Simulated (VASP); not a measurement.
## Ta: single point with PBEsol

Ta:

```
Ta
1.0
     3.44802    0.00000    0.00000
    -1.72401    2.98607    0.00000
     0.00000    0.00000    5.29711
Ta
2
Direct
  0.33333 0.66667 0.75000
  0.66667 0.33333 0.25000
```

This cell differs from its parent crystal: Au replaced by Ta, lengths x 1.150, strained.

| Item | Value |
| --- | --- |
| Program | VASP 6.6.1 |
| Task | single point |
| Functional | PBEsol |
| Potentials or basis | VASP PAW PBE potentials, release 64 (Ta_pv) |
| Cutoff | 500 eV |
| k mesh | 6 × 6 × 4 |
| Occupations | gaussian, width 0.1 eV |
| Spin | no spin polarisation |

The pressure is -36.2 GPa and the band gap on the k mesh is zero (bands 11 and 12 overlap by 1.20 eV).

Stress tensor (GPa, compression positive):
```
-37.27   0.00   0.00
  0.00 -37.27   0.00
  0.00   0.00 -34.20
```

Levels at points of the mesh, in eV from the Fermi level:
| k point | band 7 | band 8 | band 9 | band 10 | band 11 | band 12 | band 13 | band 14 | band 15 | band 16 |
| --- | --- | --- | --- | --- | --- | --- | --- | --- | --- | --- |
| (0.00, 0.00, 0.00) | -6.66 | -3.26 | 0.23 | 0.23 | 0.35 | 0.69 | 0.76 | 0.76 | 1.07 | 1.07 |
| (0.50, 0.00, 0.00) | -3.27 | -2.38 | -1.90 | -1.24 | -0.09 | 0.23 | 0.79 | 3.02 | 3.38 | 3.68 |
| (0.00, 0.00, 0.50) | -5.00 | -5.00 | -0.21 | -0.21 | 0.09 | 0.09 | 0.09 | 0.09 | 2.58 | 2.58 |
| (0.50, 0.00, 0.50) | -3.03 | -3.03 | -1.11 | -1.11 | 0.50 | 0.50 | 1.23 | 1.23 | 3.24 | 3.24 |

Run time: 25 s on 1 thread of Intel Xeon 8481C, on a shared host, peak memory 0.18 GiB.

Caveat: the cell differs from its parent crystal (Au replaced by Ta, lengths x 1.150, strained); the cell stands under tension; the PAW data sets were made with another functional, which shifts forces and pressure a little; spin-orbit coupling is left out, which moves the levels of the heavy elements.
